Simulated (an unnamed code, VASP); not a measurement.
**WC in VASP and in the unnamed code**

Contents of INCAR:

```
ALGO = Normal
EDIFF = 1E-7
ENCUT = 520
GGA = PE
ISIF = 2
ISMEAR = 0
LASPH = True
LCHARG = False
LREAL = False
LWAVE = False
NBANDS = 16
NELM = 100
PREC = Accurate
SIGMA = 0.15
```

Contents of KPOINTS:

```
k-points
0
Gamma
  18 18 16
```

Contents of POSCAR:

```
WC
1.0
    2.9005014360      0.0000000000      0.0326306412
   -1.4502507180      2.5119079273     -0.0163153206
    0.0318262500      0.0000000000      2.8290000000
W C
1 1
Direct
    0.0000000000      0.0000000000      0.0000000000
    0.6666666667      0.3333333333      0.5000000000
```

Input for the unnamed code:

```yaml
crystal:
  lattice:
    - [2.900501436, 0.0, 0.0326306412]
    - [-1.450250718, 2.5119079273, -0.0163153206]
    - [0.03182625, 0.0, 2.829]
  atoms:
    - { symbol: W, position: [0.0, 0.0, 0.0] }
    - { symbol: C, position: [0.6666666667, 0.3333333333, 0.5] }
basis:
  ecutwfc: 420
kpoints:
  mp_grid: { grid: [18, 18, 16] }
hamiltonian:
  xc: pbe
scf:
  occupations: { method: gaussian, width: 0.15 }
output:
  forces: true
  stress: true
  eigenvalues: true
  write_density: true
  write_potential: true
  elf: true
  volumetric_format: npy
```

Change from the starting cell: strain +0.0225 x Voigt [0, 0, 0, 0, 1, 0], atoms carried along.

Alike in both runs: task single point; functional PBE; k mesh 18 × 18 × 16; occupations gaussian, width 0.15 eV; no spin polarisation.

|  | VASP | unnamed code |
| --- | --- | --- |
| version | VASP 6.6.1 | unnamed code |
| potentials or method | VASP PAW PBE potentials, release 64 (W_sv, C) | scalar-relativistic, plane waves, PAW |
| plane-wave cutoff (eV) | 520 | 420 |
| valence electrons in the cell | 18 | 18 |

The unnamed code gave:

```
gap on the k mesh at the Fermi level (eV)                     : none
pressure (GPa)                                                : 8.7
traceless stress, the component that is largest in VASP (GPa) : -7.22
rms of the force components (eV/Å)                            : 0.009
```

What did VASP give for the same quantities?

gap on the k mesh at the Fermi level (eV): none; pressure (GPa): 9.9; traceless stress, the component that is largest in VASP (GPa): -7.25; rms of the force components (eV/Å): 0.009.

Atom by atom the forces differ by 0.000 eV/Å (rms over components). A gap of «none» marks a metal or a gap that the smearing closes.

Spin-orbit coupling is off throughout.

Time and hardware:

|  | VASP | unnamed code |
| --- | --- | --- |
| wall time | not given | 52 s |
| run on | 1 core | 1 thread |
| processor | Intel Xeon 8259CL | Arm Neoverse V1 |
| launch command | `mpirun -np 1 vasp_std > vasp.out` | `dft run input.yaml --threads 1 --pin off --max-ram 2560MiB --backend cpu --events-out ev --progress --plain --runs-dir out` |

Each time is that of a single run on a host shared with other jobs, which can slow it. A time includes anything else that the run computed. The unnamed code was a development build.
